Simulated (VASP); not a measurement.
System: ZrSe2, a slab with vacuum.

```
Zr Se
1.0
     3.73905    0.00000    0.00000
    -1.86953    3.23812    0.00000
     0.00000    0.00000   18.00000
Zr Se
1 2
Cartesian
  0.0000 0.0000 9.0000
  0.0000 2.1587 10.5785
  1.8695 1.0794 7.4215
```

Base run:

| Quantity | Value |
| --- | --- |
| Program | VASP 6.6.1 |
| Functional | PBEsol |
| Potentials or basis | VASP PAW PBE potentials, release 64 (Zr_sv, Se) |
| Cutoff | 400 eV |
| k mesh | 9 × 9 × 1 |
| Occupations | fermi-dirac, width 0.05 eV |
| Spin | no spin polarisation |

Its results: band gap on the k mesh 0.35 eV (least direct gap 1.06 eV); largest force 0.030 eV/Å.

Task: The run is repeated on the same cell with these changes: functional from PBEsol to r2SCAN; cutoff from 400 eV to 440 eV; further incar settings from ALGO = Normal; EDIFF = 1e-06; NBANDS = 19; NELMDL = -8 to ALGO = Normal; EDIFF = 1e-06; NBANDS = 19. What comes out?

Result: Band gap on the k mesh 0.72 eV (least direct gap 1.40 eV); largest force 0.155 eV/Å.

Caveats: there is no dipole correction, which matters where the two faces differ; semilocal functionals underestimate gaps, and a narrow one can read as zero; the PAW data sets were made with another functional, which shifts forces and pressure a little.

A k mesh can miss the band edges.

Wall-clock times with 3 atoms in the input: PBEsol single point, 60 s; r2SCAN single point, 4.8 min. They ran on one MPI rank of Intel Xeon (Emerald Rapids). Launch command: `mpirun -np 1 vasp_std > vasp.out`. Each time covers all that its run computed. The hosts were shared, so the times are rough.
